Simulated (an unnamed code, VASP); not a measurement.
## Mg13Cu3 in VASP and in the unnamed code

```
CELL_PARAMETERS angstrom
6.22714 -0.00093 0.00129
-0.00093 7.11043 -0.26404
0.00129 -0.26404 7.11491
ATOMIC_POSITIONS crystal
Mg 0.50013 0.05240 0.96315
Mg 0.00000 0.45009 0.05036
Mg 0.00001 0.94802 0.55247
Mg 0.24269 0.21971 0.28078
Mg 0.50001 0.96847 0.53204
Mg 0.75731 0.21972 0.28070
Mg 0.24274 0.77896 0.20794
Mg 0.24277 0.29253 0.72155
Mg 0.50016 0.53730 0.44805
Mg 0.75755 0.77885 0.20803
Mg 0.75750 0.29250 0.72162
Mg 0.24935 0.70807 0.79234
Mg 0.75073 0.70815 0.79236
Cu 0.00018 0.03348 0.96334
Cu 0.49991 0.46331 0.03718
Cu 0.00013 0.53716 0.46715
```

Alike in both runs: task single point; functional PBE; k mesh 5 × 5 × 5; occupations gaussian, width 0.1 eV; no spin polarisation.

|  | VASP | unnamed code |
| --- | --- | --- |
| version | VASP 6.6.1 | unnamed code |
| potentials or method | VASP PAW PBE potentials, release 64 (Mg, Cu) | scalar-relativistic, plane waves, PAW |
| plane-wave cutoff (eV) | 520 | 420 |
| valence electrons in the cell | 59 | 187 |

The unnamed code gave:

* gap on the k mesh at the Fermi level (eV): none
* pressure (GPa): 0.3
* traceless stress, the component that is largest in VASP (GPa): -1.10
* rms of the force components (eV/Å): 0.035

What did VASP give for the same quantities?

gap on the k mesh at the Fermi level (eV): none; pressure (GPa): 0.2; traceless stress, the component that is largest in VASP (GPa): -1.11; rms of the force components (eV/Å): 0.037.

Atom by atom the forces differ by 0.004 eV/Å (rms over components). A gap of «none» marks a metal or a gap that the smearing closes. VASP's potentials hold 59 valence electrons a cell and the unnamed code's 187, so a difference there can come from the potentials and not from the codes.

Run times:

|  | VASP | unnamed code |
| --- | --- | --- |
| wall time | not given | 34 s |
| run on | 1 core | 4 threads |
| processor | Intel Xeon Platinum 8488C (Sapphire Rapids) | Intel Xeon 6975P-C (Granite Rapids) |
| launch command | `mpirun -np 1 vasp_std > vasp.out` | `dft run input.yaml --threads 4 --pin off --max-ram 9216MiB --backend cpu --events-out ev --progress --plain --runs-dir out` |

Each time is that of a single run on a host shared with other jobs, which can slow it. A run may also have computed things that aren't shown. The unnamed code was a development build.
